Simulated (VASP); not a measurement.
# Al3B2P (P-3m1) in VASP: further runs

Al3B2P is run at these levels: PBE; tasks: single point.

All numbers are computed with VASP 6.6.1; they aren't measurements. Logs are shortened: lines on timing, memory, paths and dates and some standing lists are left out, and cuts for length are marked.

## Step 1: The cell of the first run

The structure is trigonal, space group P-3m1 (No. 164). The conventional cell has a = 3.211 Å, b = 3.211 Å, c = 8.198 Å, α = 90.00°, β = 90.00°, γ = 120.00°. Within 3.0 Å of Al (site symmetry 3m) lie 3 P at 2.30 Å and 3 B at 2.32 Å. Al (site symmetry -3m) has 6 B at 2.29 Å within 3.0 Å. Within 3.0 Å of B (site symmetry 3m) lie 6 Al at 2.29 to 2.32 Å. P (site symmetry -3m) has 6 Al at 2.30 Å within 3.0 Å.

The cell was generated, and may not be a known phase.

## Step 2: Single point, PBE

INCAR

```
SYSTEM = Al3B2P
ALGO = Normal
EDIFF = 1E-6
ENCUT = 500
GGA = PE
GGA_COMPAT = .False.
ISIF = 2
ISMEAR = 0
LASPH = .True.
LCHARG = .False.
LREAL = .False.
LWAVE = .False.
NBANDS = 19
NELM = 120
PREC = Accurate
SIGMA = 0.1
```

KPOINTS

```
k-points
0
Gamma
  6 6 2
  0 0 0
```

POSCAR

```
Al3B2P
1.0
    3.2113993700      0.0000000000      0.0000000000
   -1.6056996800      2.7811534300      0.0000000000
    0.0000000000      0.0000000000      8.1976574300
Al B P
3 2 1
Direct
    0.3333333300      0.6666666700      0.6650000200
    0.6666666700      0.3333333300      0.3349999800
    0.0000000000      0.0000000000      0.0000000000
    0.3333333300      0.6666666700      0.1647000000
    0.6666666700      0.3333333300      0.8353000000
    0.0000000000      0.0000000000      0.5000000000
```

Potentials or basis: VASP PAW PBE potentials, release 64 (Al, B, P).

The run is started by

```
cat potpaw_PBE.64/Al/POTCAR potpaw_PBE.64/B/POTCAR potpaw_PBE.64/P/POTCAR > POTCAR
mpirun -np 1 vasp_std > vasp.out
```

OUTCAR:

```text
SYSTEM = Al3B2P
   EDIFF = 1E-6
   ENCUT = 500
   GGA = PE
   ISIF = 2
   ISMEAR = 0
   LASPH = .True.
   LREAL = .False.
   NELM = 120
   PREC = Accurate

 ion  position               nearest neighbor table
   1  0.333  0.667  0.665-   6 2.30   6 2.30   6 2.30   5 2.32   5 2.32   5 2.32   2 3.28   2 3.28
                             2 3.28   3 3.31   3 3.31   3 3.31
   2  0.667  0.333  0.335-   6 2.30   6 2.30   6 2.30   4 2.32   4 2.32   4 2.32   1 3.28   1 3.28
                             1 3.28   3 3.31   3 3.31   3 3.31
   3  0.000  0.000  0.000-   4 2.29   5 2.29   4 2.29   5 2.29   5 2.29   4 2.29   1 3.31   2 3.31
                             1 3.31   2 3.31   1 3.31   2 3.31
   4  0.333  0.667  0.165-   3 2.29   3 2.29   3 2.29   2 2.32   2 2.32   2 2.32
   5  0.667  0.333  0.835-   3 2.29   3 2.29   3 2.29   1 2.32   1 2.32   1 2.32
   6  0.000  0.000  0.500-   1 2.30   2 2.30   1 2.30   2 2.30   2 2.30   1 2.30

  LATTYP: Found a hexagonal cell.
 ALAT       =     3.2113993700
 C/A-ratio  =     2.5526745464

  Lattice vectors:

 A1 = (   3.2113993700,   0.0000000000,   0.0000000000)
 A2 = (  -1.6056996800,   2.7811534300,   0.0000000000)
 A3 = (   0.0000000000,   0.0000000000,   8.1976574300)

Analysis of symmetry for initial positions (statically):
=====================================================================
 Subroutine PRICEL returns:
 Original cell was already a primitive cell.

 Routine SETGRP: Setting up the symmetry group for a
 hexagonal supercell.

 Subroutine GETGRP returns: Found 12 space group operations
 (whereof 12 operations were pure point group operations)
 out of a pool of 24 trial point group operations.

The static configuration has the point symmetry D_3d.

Analysis of symmetry for dynamics (positions and initial velocities):
=====================================================================
 Subroutine PRICEL returns:
 Original cell was already a primitive cell.

 Routine SETGRP: Setting up the symmetry group for a
 hexagonal supercell.

 Subroutine GETGRP returns: Found 12 space group operations
 (whereof 12 operations were pure point group operations)
 out of a pool of 24 trial point group operations.

The dynamic configuration has the point symmetry D_3d.

 Subroutine INISYM returns: Found 12 space group operations
 (whereof 12 operations are pure point group operations),
 and found     1 'primitive' translations

----------------------------------------------------------------------------------------

                                     Primitive cell

  volume of cell :      73.2165

  direct lattice vectors                    reciprocal lattice vectors
     3.211399370  0.000000000  0.000000000     0.311390732  0.179781523  0.000000000
    -1.605699680  2.781153430  0.000000000     0.000000000  0.359563046  0.000000000
     0.000000000  0.000000000  8.197657430     0.000000000  0.000000000  0.121986068

  length of vectors
     3.211399370  3.211399362  8.197657430     0.359563046  0.359563046  0.121986068

  position of ions in fractional coordinates (direct lattice)
     0.333333330  0.666666670  0.665000020
     0.666666670  0.333333330  0.334999980
     0.000000000  0.000000000  0.000000000
     0.333333330  0.666666670  0.164700000
     0.666666670  0.333333330  0.835300000
     0.000000000  0.000000000  0.500000000

  ion indices of the primitive-cell ions
   primitive index   ion index
                 1           1
                 2           2
                 3           3
                 4           4
                 5           5
                 6           6

----------------------------------------------------------------------------------------

 KPOINTS: k-points

Automatic generation of k-mesh.
 Grid dimensions read from file:
 generate k-points for:    6    6    2

 Generating k-lattice:

  Cartesian coordinates                     Fractional coordinates (reciprocal lattice)
     0.051898455  0.029963587  0.000000000     0.166666667  0.000000000  0.000000000
     0.000000000  0.059927174  0.000000000     0.000000000  0.166666667  0.000000000
     0.000000000  0.000000000  0.060993034     0.000000000  0.000000000  0.500000000

  Length of vectors
     0.059927174  0.059927174  0.060993034

  Shift w.r.t. Gamma in fractional coordinates (k-lattice)
     0.000000000  0.000000000  0.000000000

 Subroutine IBZKPT returns following result:
 ===========================================

 Found     14 irreducible k-points:

 Following reciprocal coordinates:
            Coordinates               Weight
  0.000000  0.000000  0.000000      1.000000
  0.166667 -0.000000  0.000000      6.000000
  0.333333 -0.000000  0.000000      6.000000
  0.500000 -0.000000  0.000000      3.000000
  0.166667  0.166667  0.000000      6.000000
  0.333333  0.166667  0.000000     12.000000
  0.333333  0.333333  0.000000      2.000000
  0.000000  0.000000  0.500000      1.000000
  0.166667 -0.000000  0.500000      6.000000
  0.333333 -0.000000  0.500000      6.000000
  0.500000 -0.000000  0.500000      3.000000
  0.166667  0.166667  0.500000      6.000000
  0.333333  0.166667  0.500000     12.000000
  0.333333  0.333333  0.500000      2.000000
   k-points           NKPTS =     14   k-points in BZ     NKDIM =     14   number of bands    NBANDS=     19
   number of dos      NEDOS =    301   number of ions     NIONS =      6
   total plane-waves  NPLWV =  34560
   dimension x,y,z NGX =    24 NGY =   24 NGZ =   60
   dimension x,y,z NGXF=    48 NGYF=   48 NGZF=  120
   ions per type =               3   2   1
   NGX,Y,Z   is equivalent  to a cutoff of  12.42, 12.42, 12.17 a.u.
   NGXF,Y,Z  is equivalent  to a cutoff of  24.85, 24.85, 24.34 a.u.
 SYSTEM =  Al3B2P
   PREC   = accura    normal or accurate (medium, high low for compatibility)
   ISTART =      0    job   : 0-new  1-cont  2-samecut
   ICHARG =      2    charge: 1-file 2-atom 10-const
   ISPIN  =      1    spin polarized calculation?
   LNONCOLLINEAR =      F non collinear calculations
   LSORBIT =      F    spin-orbit coupling
   LASPH  =      T    aspherical Exc in radial PAW
   ENCUT  =  500.0 eV  36.75 Ry    6.06 a.u.   5.86  5.86 14.95*2*pi/ulx,y,z
   NELM   =    120;   NELMIN=  2; NELMDL= -5     # of ELM steps
   EDIFF  = 0.1E-05   stopping-criterion for ELM
   LREAL  =      F    real-space projection
   EDIFFG = 0.1E-04   stopping-criterion for IOM
   NSW    =      0    number of steps for IOM
   IBRION =     -1    ionic relax: 0-MD 1-quasi-New 2-CG
   NFREE  =      0    steps in history (QN), initial steepest desc. (CG)
   ISIF   =      2    stress and relaxation
   ISYM   =      2    0-nonsym 1-usesym 2-fastsym
   POTIM  = 0.5000    time-step for ionic-motion
   TEBEG  =    0.0;   TEEND  =   0.0 temperature during run
   PSTRESS=    0.0 pullay stress
   NELECT =      20.0000    total number of electrons
   NUPDOWN=      -1.0000    fix difference up-down
   EMIN   =  10.00;   EMAX   =-10.00  energy-range for DOS
   EFERMI =   0.00;   METHOD = LEGACY
   ISMEAR =     0;   SIGMA  =   0.10  broadening in eV -4-tet -1-fermi 0-gaus
   EFERMI_NEDOS =   21; number of points for ismear=-14 and -15
   IALGO  =     38    algorithm
   IMIX   =      4    mixing-type and parameters
     AMIX     =   0.40;   BMIX     =  1.00
     AMIX_MAG =   1.60;   BMIX_MAG =  1.00
  volume/ion in A,a.u.               =      12.20        82.35
  Fermi-wavevector in a.u.,A,eV,Ry     =   1.062222  2.007308 15.351656  1.128315
  Thomas-Fermi vector in A             =   2.197665
   LORBIT       =      0    0 simple, 1 ext, 2 COOP (PROOUT), +10 PAW based schemes
   GGA     = PE    functional components
   LHFCALC =     F    Hartree Fock is set to
   AEXX    =    0.0000 exact exchange contribution
   IVDW    =     0    specifies the selected vdW correction
   LEPSILON=     F    determine dielectric tensor
   LRPA    =     F    only Hartree local field effects (RPA)
 non-spin polarized calculation
 Gauss-broadening in eV      SIGMA  =   0.10
  energy-cutoff  :      500.00
  volume of cell :       73.22
 maximum number of plane-waves:      1872
 NGX is ok and might be reduce to    24

 number of electron      20.0000000 magnetization

 Free energy of the ion-electron system (eV)
  ---------------------------------------------------
  ext. energy  EPLUGINS =         0.00000000
  ---------------------------------------------------
  free energy    TOTEN  =       -26.96488946 eV

  energy without entropy =      -26.94196905  energy(sigma->0) =      -26.95342925

 E-fermi :   8.1992     XC(G=0): -10.9828

 val. band max:        8.1302926273   @ k =   0.1667   0.1667   0.5000
 cond. band min:       8.2039979759   @ k =   0.3333   0.1667   0.5000
 fundamental gap:      0.0737053486
 Fermi energy:         8.1991719641

 k-point     1 :       0.0000    0.0000    0.0000
  band No.  band energies     occupation
      1      -6.4669      2.00000
      2      -2.6663      2.00000
      3      -2.1704      2.00000
      4       2.8787      2.00000
      5       3.4728      2.00000
      6       8.2146      0.82716
[... 11 lines left out ...]
     18      15.8944      0.00000
     19      16.0785      0.00000

 k-point     2 :       0.1667   -0.0000    0.0000
  band No.  band energies     occupation
      1      -5.9926      2.00000
      2      -2.1946      2.00000
      3      -1.6915      2.00000
      4       3.2635      2.00000
      5       3.8804      2.00000
      6       5.5820      2.00000
[... 11 lines left out ...]
     18      16.1821      0.00000
     19      16.2692      0.00000

 k-point     3 :       0.3333   -0.0000    0.0000
  band No.  band energies     occupation
      1      -4.6388      2.00000
      2      -0.8297      2.00000
      3      -0.2833      2.00000
      4       1.7909      2.00000
      5       3.9914      2.00000
      6       4.9047      2.00000
[... 214 lines left out ...]
      1      -3.4703      2.00000
      2      -0.0021      2.00000
      3       0.4541      2.00000
      4       2.2600      2.00000
      5       3.0440      2.00000
      6       3.5417      2.00000
[... 11 lines left out ...]
     18      15.8483      0.00000
     19      16.5584      0.00000

 k-point    14 :       0.3333    0.3333    0.5000
  band No.  band energies     occupation
      1      -2.5936      2.00000
      2       0.8703      2.00000
      3       0.8703      2.00000
      4       2.1020      2.00000
      5       2.1020      2.00000
      6       2.5571      2.00000
[... 11 lines left out ...]
     18      15.0074      0.00000
     19      17.2369      0.00000

------------------------ aborting loop because EDIFF is reached ----------------------------------------

  FORCE on cell =-STRESS in cart. coord.  units (eV):
  Direction    XX          YY          ZZ          XY          YZ          ZX
  --------------------------------------------------------------------------------------
  -------------------------------------------------------------------------------------
  Total        5.6996691      5.6996691      7.5923271      0.0000000      0.0000000      0.0000000
  in kB      124.7243346    124.7243341    166.1408632      0.0000002      0.0000000      0.0000000
  external PRESSURE =     138.5298440 kB  Pullay stress =       0.0000000 kB

 VOLUME and BASIS-vectors are now :
 -----------------------------------------------------------------------------
  energy-cutoff  :      500.00
  volume of cell :       73.22
      direct lattice vectors                 reciprocal lattice vectors
     3.211399370  0.000000000  0.000000000     0.311390732  0.179781523  0.000000000
    -1.605699680  2.781153430  0.000000000     0.000000000  0.359563046  0.000000000
     0.000000000  0.000000000  8.197657430     0.000000000  0.000000000  0.121986068

 POSITION                                       TOTAL-FORCE (eV/Angst)
 -----------------------------------------------------------------------------------
     -0.00000      1.85410      5.45144         0.000000      0.000000      3.067858
      1.60570      0.92705      2.74622         0.000000     -0.000000     -3.067858
      0.00000      0.00000      0.00000         0.000000      0.000000     -0.000000
     -0.00000      1.85410      1.35015         0.000000     -0.000000      0.259549
      1.60570      0.92705      6.84750        -0.000000      0.000000     -0.259549
      0.00000      0.00000      4.09883         0.000000      0.000000     -0.000000
 -----------------------------------------------------------------------------------
    total drift:                               -0.000000     -0.000000      0.000000

  FREE ENERGIE OF THE ION-ELECTRON SYSTEM (eV)
  ---------------------------------------------------
  free  energy   TOTEN  =       -26.9648894585 eV

  energy  without entropy=      -26.9419690490  energy(sigma->0) =      -26.95342925
```

Run time: 16 s. Hardware: 1 thread of Intel Xeon (Emerald Rapids), shared host; peak memory 0.18 GiB.

Results:

| Quantity | Value |
| --- | --- |
| Free energy | -26.9649 eV |
| Pressure | 13.9 GPa |
| Largest force | 3.068 eV/Å |
| Band gap on the k mesh | zero (bands 10 and 11 overlap by 4.05 eV) |

Forces on the atoms (eV/Å):
```
Al   0.000  0.000  3.068
Al   0.000  0.000 -3.068
Al   0.000  0.000  0.000
B    0.000  0.000  0.260
B    0.000  0.000 -0.260
P    0.000  0.000  0.000
```

Stress tensor (GPa, compression positive):
```
12.47  0.00  0.00
 0.00 12.47  0.00
 0.00  0.00 16.61
```

Caveat: the k points lie up to 0.38 Å⁻¹ apart, too coarse for converged energies and pressures of a metal; forces of over 1 eV/Å act on the atoms, so gaps and moduli don't describe the material at rest.

## Step 3: Single point, PBE

This run uses another cell than the first one, of 12.93 Å³/atom.

INCAR

```
PREC = Accurate
ENCUT = 500
EDIFF = 1E-6
ISMEAR = 0
SIGMA = 0.1
LREAL = False
LASPH = True
NELM = 120
ALGO = Normal
ISIF = 2
LWAVE = False
LCHARG = False
GGA = PE
NBANDS = 19
GGA_COMPAT = False
```

KPOINTS

```
Automatic mesh
0
Gamma
  6 6 2
```

POSCAR

```
Al3B2P
1.0
    3.3584410918     -0.0000000030      0.0000000000
   -1.6792205433      2.9084953041      0.0000000000
    0.0000000000      0.0000000000      7.9418892907
Al B P
3 2 1
Direct
    0.3333333333      0.6666666667      0.7131576610
    0.6666666667      0.3333333333      0.2868423390
    0.0000000000      0.0000000000      0.0000000000
    0.3333333333      0.6666666667      0.1405632186
    0.6666666667      0.3333333333      0.8594367814
    0.0000000000      0.0000000000      0.5000000000
```

Potentials or basis: VASP PAW PBE potentials, release 64 (Al, B, P).

The run is started by

```
cat potpaw_PBE.64/Al/POTCAR potpaw_PBE.64/B/POTCAR potpaw_PBE.64/P/POTCAR > POTCAR
mpirun -np 1 vasp_std > vasp.out
```

OUTCAR:

```text
PREC = Accurate
   ENCUT = 500
   EDIFF = 1E-6
   ISMEAR = 0
   LREAL = False
   LASPH = True
   NELM = 120
   ISIF = 2
   GGA = PE

 ion  position               nearest neighbor table
   1  0.333  0.667  0.713-   5 2.26   5 2.26   5 2.26   6 2.57   6 2.57   6 2.57   3 2.99   3 2.99
                             3 2.99
   2  0.667  0.333  0.287-   4 2.26   4 2.26   4 2.26   6 2.57   6 2.57   6 2.57   3 2.99   3 2.99
                             3 2.99
   3  0.000  0.000  0.000-   4 2.24   5 2.24   4 2.24   5 2.24   5 2.24   4 2.24   1 2.99   2 2.99
                             1 2.99   2 2.99   1 2.99   2 2.99
   4  0.333  0.667  0.141-   3 2.24   3 2.24   3 2.24   2 2.26   2 2.26   2 2.26
   5  0.667  0.333  0.859-   3 2.24   3 2.24   3 2.24   1 2.26   1 2.26   1 2.26
   6  0.000  0.000  0.500-   1 2.57   2 2.57   1 2.57   2 2.57   2 2.57   1 2.57

  LATTYP: Found a hexagonal cell.
 ALAT       =     3.3584410918
 C/A-ratio  =     2.3647546804

  Lattice vectors:

 A1 = (   3.3584410918,  -0.0000000030,   0.0000000000)
 A2 = (  -1.6792205433,   2.9084953041,   0.0000000000)
 A3 = (   0.0000000000,   0.0000000000,   7.9418892907)

Analysis of symmetry for initial positions (statically):
[... 178 lines left out ...]
  band No.  band energies     occupation
      1      -5.4445      2.00000
      2      -3.6033      2.00000
      3      -2.4155      2.00000
      4       3.2288      2.00000
      5       3.5225      2.00000
      6       8.1672      0.00000
[... 285 lines left out ...]
      6       1.6939      2.00000
[... 11 lines left out ...]
     18      15.4759      0.00000
     19      16.6825      0.00000

------------------------ aborting loop because EDIFF is reached ----------------------------------------

  FORCE on cell =-STRESS in cart. coord.  units (eV):
  Direction    XX          YY          ZZ          XY          YZ          ZX
  --------------------------------------------------------------------------------------
  -------------------------------------------------------------------------------------
  Total        0.0778301      0.0778301      0.0612210      0.0000000     -0.0000000     -0.0000000
  in kB        1.6074168      1.6074168      1.2643906      0.0000000     -0.0000000     -0.0000000
  external PRESSURE =       1.4930747 kB  Pullay stress =       0.0000000 kB

 VOLUME and BASIS-vectors are now :
 -----------------------------------------------------------------------------
  energy-cutoff  :      500.00
  volume of cell :       77.58
      direct lattice vectors                 reciprocal lattice vectors
     3.358441092 -0.000000003  0.000000000     0.297757195  0.171910197  0.000000000
    -1.679220543  2.908495304  0.000000000     0.000000000  0.343820394  0.000000000
     0.000000000  0.000000000  7.941889291     0.000000000  0.000000000  0.125914624

 POSITION                                       TOTAL-FORCE (eV/Angst)
 -----------------------------------------------------------------------------------
      0.00000      1.93900      5.66382        -0.000000     -0.000000     -0.009302
      1.67922      0.96950      2.27807         0.000000     -0.000000      0.009302
      0.00000      0.00000      0.00000         0.000000      0.000000      0.000000
      0.00000      1.93900      1.11634         0.000000     -0.000000     -0.004700
      1.67922      0.96950      6.82555         0.000000      0.000000      0.004700
      0.00000      0.00000      3.97094        -0.000000      0.000000      0.000000
 -----------------------------------------------------------------------------------
    total drift:                                0.000000      0.000000      0.000000

  FREE ENERGIE OF THE ION-ELECTRON SYSTEM (eV)
  ---------------------------------------------------
  free  energy   TOTEN  =       -28.2005783009 eV

  energy  without entropy=      -28.1849547450  energy(sigma->0) =      -28.19276652
```

Run time: 11 s. Hardware: 1 thread of Intel Xeon 8481C, shared host; peak memory 0.18 GiB.

Results:

* Free energy: -28.2006 eV
* Pressure: 0.1 GPa
* Largest force: 0.009 eV/Å
* Band gap on the k mesh: zero (bands 10 and 11 overlap by 3.00 eV)

Forces on the atoms (eV/Å):
```
Al   0.000  0.000 -0.009
Al   0.000  0.000  0.009
Al   0.000  0.000  0.000
B    0.000  0.000 -0.005
B    0.000  0.000  0.005
P    0.000  0.000  0.000
```

Caveat: the k points lie up to 0.40 Å⁻¹ apart, too coarse for converged energies and pressures of a metal.

The gap in the log of VASP goes by the Fermi energy; the results here count the filled bands.